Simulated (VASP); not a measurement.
# Be3Se4 (Im-3m) in VASP: single point with PBE

Aim: the single point of Be3Se4 with PBE.

Program: VASP 6.6.1. These are calculated values, not measurements. Logs are shortened: lines on timing, memory, paths and dates and some standing lists are left out, and cuts for length are marked.

### 1 The cell of the first run

It takes space group Im-3m (No. 229, cubic). The conventional cell has a = 6.170 Å, b = 6.170 Å, c = 6.170 Å, α = 90.00°, β = 90.00°, γ = 90.00°. Within 3.5 Å of Be (site symmetry 4/mmm) lie 8 Se at 2.67 Å and 4 Be at 3.08 Å. Within 3.5 Å of Se (site symmetry -3m) lie 6 Be at 2.67 Å and 6 Se at 3.08 Å.

The cell was generated, and may not be a known phase.

### 2 Single point, PBE

INCAR

```
ALGO = Normal
EDIFF = 1E-6
ENCUT = 600
GGA = PE
GGA_COMPAT = False
ISIF = 2
ISMEAR = 0
LASPH = True
LCHARG = False
LREAL = False
LWAVE = False
NBANDS = 24
NELM = 120
PREC = Accurate
SIGMA = 0.2
```

KPOINTS

```
k-points
0
Gamma
  4 4 4
```

POSCAR

```
Be3Se4
1.0
   -3.0847673253      3.0847673253      3.0847673253
    3.0847673253     -3.0847673253      3.0847673253
    3.0847673253      3.0847673253     -3.0847673253
Be Se
3 4
Direct
    0.0000000000      0.5000000000      0.5000000000
    0.5000000000      0.0000000000      0.5000000000
    0.5000000000      0.5000000000      0.0000000000
    0.5000000000      0.5000000000      0.5000000000
    0.0000000000      0.0000000000      0.5000000000
    0.0000000000      0.5000000000      0.0000000000
    0.5000000000      0.0000000000      0.0000000000
```

Potentials or basis: VASP PAW PBE potentials, release 64 (Be, Se).

Started as:

```console
$ cat potpaw_PBE.64/Be/POTCAR potpaw_PBE.64/Se/POTCAR > POTCAR
$ mpirun -np 1 vasp_std > vasp.out
```

OUTCAR:

```text
EDIFF = 1E-6
   ENCUT = 600
   GGA = PE
   ISIF = 2
   ISMEAR = 0
   LASPH = True
   LREAL = False
   NELM = 120
   PREC = Accurate

 ion  position               nearest neighbor table
   1  0.000  0.500  0.500-
   2  0.500  0.000  0.500-
   3  0.500  0.500  0.000-
   4  0.500  0.500  0.500-
   5  0.000  0.000  0.500-
   6  0.000  0.500  0.000-
   7  0.500  0.000  0.000-

  LATTYP: Found a body centered cubic cell.
 ALAT       =     6.1695346506

  Lattice vectors:

 A1 = (  -3.0847673253,   3.0847673253,   3.0847673253)
 A2 = (   3.0847673253,  -3.0847673253,   3.0847673253)
 A3 = (   3.0847673253,   3.0847673253,  -3.0847673253)

Analysis of symmetry for initial positions (statically):
=====================================================================
 Subroutine PRICEL returns:
 Original cell was already a primitive cell.

 Routine SETGRP: Setting up the symmetry group for a
 body centered cubic supercell.

 Subroutine GETGRP returns: Found 48 space group operations
 (whereof 48 operations were pure point group operations)
 out of a pool of 48 trial point group operations.

The static configuration has the point symmetry O_h .

Analysis of symmetry for dynamics (positions and initial velocities):
=====================================================================
 Subroutine PRICEL returns:
 Original cell was already a primitive cell.

 Routine SETGRP: Setting up the symmetry group for a
 body centered cubic supercell.

 Subroutine GETGRP returns: Found 48 space group operations
 (whereof 48 operations were pure point group operations)
 out of a pool of 48 trial point group operations.

The dynamic configuration has the point symmetry O_h .

 Subroutine INISYM returns: Found 48 space group operations
 (whereof 48 operations are pure point group operations),
 and found     1 'primitive' translations

----------------------------------------------------------------------------------------

                                     Primitive cell

  volume of cell :     117.4160
[... 78 lines left out ...]
   LSORBIT =      F    spin-orbit coupling
   LASPH  =      T    aspherical Exc in radial PAW
   ENCUT  =  600.0 eV  44.10 Ry    6.64 a.u.  10.67 10.67 10.67*2*pi/ulx,y,z
   NELM   =    120;   NELMIN=  2; NELMDL= -5     # of ELM steps
   EDIFF  = 0.1E-05   stopping-criterion for ELM
   LREAL  =      F    real-space projection
   EDIFFG = 0.1E-04   stopping-criterion for IOM
   NSW    =      0    number of steps for IOM
   IBRION =     -1    ionic relax: 0-MD 1-quasi-New 2-CG
   NFREE  =      0    steps in history (QN), initial steepest desc. (CG)
   ISIF   =      2    stress and relaxation
   ISYM   =      2    0-nonsym 1-usesym 2-fastsym
   POTIM  = 0.5000    time-step for ionic-motion
   TEBEG  =    0.0;   TEEND  =   0.0 temperature during run
   PSTRESS=    0.0 pullay stress
   NELECT =      30.0000    total number of electrons
   NUPDOWN=      -1.0000    fix difference up-down
   EMIN   =  10.00;   EMAX   =-10.00  energy-range for DOS
   EFERMI =   0.00;   METHOD = LEGACY
   ISMEAR =     0;   SIGMA  =   0.20  broadening in eV -4-tet -1-fermi 0-gaus
   EFERMI_NEDOS =   21; number of points for ismear=-14 and -15
   IALGO  =     38    algorithm
   IMIX   =      4    mixing-type and parameters
     AMIX     =   0.40;   BMIX     =  1.00
     AMIX_MAG =   1.60;   BMIX_MAG =  1.00
  volume/ion in A,a.u.               =      16.77       113.19
  Fermi-wavevector in a.u.,A,eV,Ry     =   1.038818  1.963082 14.682632  1.079143
  Thomas-Fermi vector in A             =   2.173320
   LORBIT       =      0    0 simple, 1 ext, 2 COOP (PROOUT), +10 PAW based schemes
   GGA     = PE    functional components
   LHFCALC =     F    Hartree Fock is set to
   AEXX    =    0.0000 exact exchange contribution
   IVDW    =     0    specifies the selected vdW correction
   LEPSILON=     F    determine dielectric tensor
   LRPA    =     F    only Hartree local field effects (RPA)
 non-spin polarized calculation
 Gauss-broadening in eV      SIGMA  =   0.20
  energy-cutoff  :      600.00
  volume of cell :      117.42
 maximum number of plane-waves:      3928
 NGX is ok and might be reduce to    48

 number of electron      30.0000002 magnetization

 Free energy of the ion-electron system (eV)
  ---------------------------------------------------
  ext. energy  EPLUGINS =         0.00000000
  ---------------------------------------------------
  free energy    TOTEN  =       -22.06772767 eV

  energy without entropy =      -22.01409103  energy(sigma->0) =      -22.04090935

 E-fermi :   5.3203     XC(G=0): -10.0530

 val. band max:        5.1860119827   @ k =   0.0000   0.0000   0.0000
 cond. band min:       5.4723619116   @ k =   0.2500   0.0000   0.0000
 fundamental gap:      0.2863499289
 Fermi energy:         5.3203407194

 k-point     1 :       0.0000    0.0000    0.0000
  band No.  band energies     occupation
      1     -10.1852      2.00000
      2      -7.1221      2.00000
      3      -7.1221      2.00000
      4      -7.1221      2.00000
      5      -1.0604      2.00000
      6      -1.0604      2.00000
[... 205 lines left out ...]
     23       8.9709      0.00000
     24      10.1943      0.00000

------------------------ aborting loop because EDIFF is reached ----------------------------------------

  FORCE on cell =-STRESS in cart. coord.  units (eV):
  Direction    XX          YY          ZZ          XY          YZ          ZX
  --------------------------------------------------------------------------------------
  -------------------------------------------------------------------------------------
  Total       -0.0843479     -0.0843479     -0.0843479     -0.0000000      0.0000000      0.0000000
  in kB       -1.1509525     -1.1509525     -1.1509525     -0.0000000      0.0000000      0.0000000
  external PRESSURE =      -1.1509525 kB  Pullay stress =       0.0000000 kB

 VOLUME and BASIS-vectors are now :
 -----------------------------------------------------------------------------
  energy-cutoff  :      600.00
  volume of cell :      117.42
      direct lattice vectors                 reciprocal lattice vectors
    -3.084767325  3.084767325  3.084767325     0.000000000  0.162086779  0.162086779
     3.084767325 -3.084767325  3.084767325     0.162086779  0.000000000  0.162086779
     3.084767325  3.084767325 -3.084767325     0.162086779  0.162086779  0.000000000

 POSITION                                       TOTAL-FORCE (eV/Angst)
 -----------------------------------------------------------------------------------
      3.08477      0.00000      0.00000        -0.000000      0.000000     -0.000000
      0.00000      3.08477      0.00000        -0.000000      0.000000     -0.000000
      0.00000      0.00000      3.08477        -0.000000      0.000000     -0.000000
      1.54238      1.54238      1.54238         0.000000     -0.000000      0.000000
      1.54238      1.54238     -1.54238        -0.000000      0.000000      0.000000
      1.54238     -1.54238      1.54238         0.000000     -0.000000      0.000000
     -1.54238      1.54238      1.54238         0.000000     -0.000000     -0.000000
 -----------------------------------------------------------------------------------
    total drift:                                0.000000      0.000000     -0.000000

  FREE ENERGIE OF THE ION-ELECTRON SYSTEM (eV)
  ---------------------------------------------------
  free  energy   TOTEN  =       -22.0677276724 eV

  energy  without entropy=      -22.0140910287  energy(sigma->0) =      -22.04090935
```

Wall time 34 s (1 thread of Intel Xeon 8481C, shared host); peak memory 0.31 GiB.

What came out:

```yaml
Free_energy: -22.0677 eV
Pressure: -0.1 GPa
Band_gap_on_the_k_mesh: zero (bands 15 and 16 overlap by 3.18 eV)
```

Levels at points of the mesh, in eV from the Fermi level:
```csv
k point,band 12,band 13,band 14,band 15,band 16,band 17,band 18,band 19
"(0.00, 0.00, 0.00)",-1.70,-0.81,-0.81,-0.81,-0.13,1.64,1.64,2.11
"(0.50, 0.00, 0.00)",-2.52,-2.34,-1.92,0.30,0.63,1.59,1.72,2.23
"(0.50, 0.50, 0.50)",0.32,0.32,0.56,0.56,0.56,1.01,1.01,1.01
```

Caveat: the k points lie up to 0.36 Å⁻¹ apart, too coarse for converged energies and pressures of a metal.

The gap in the log of VASP goes by the Fermi energy; the results here count the filled bands.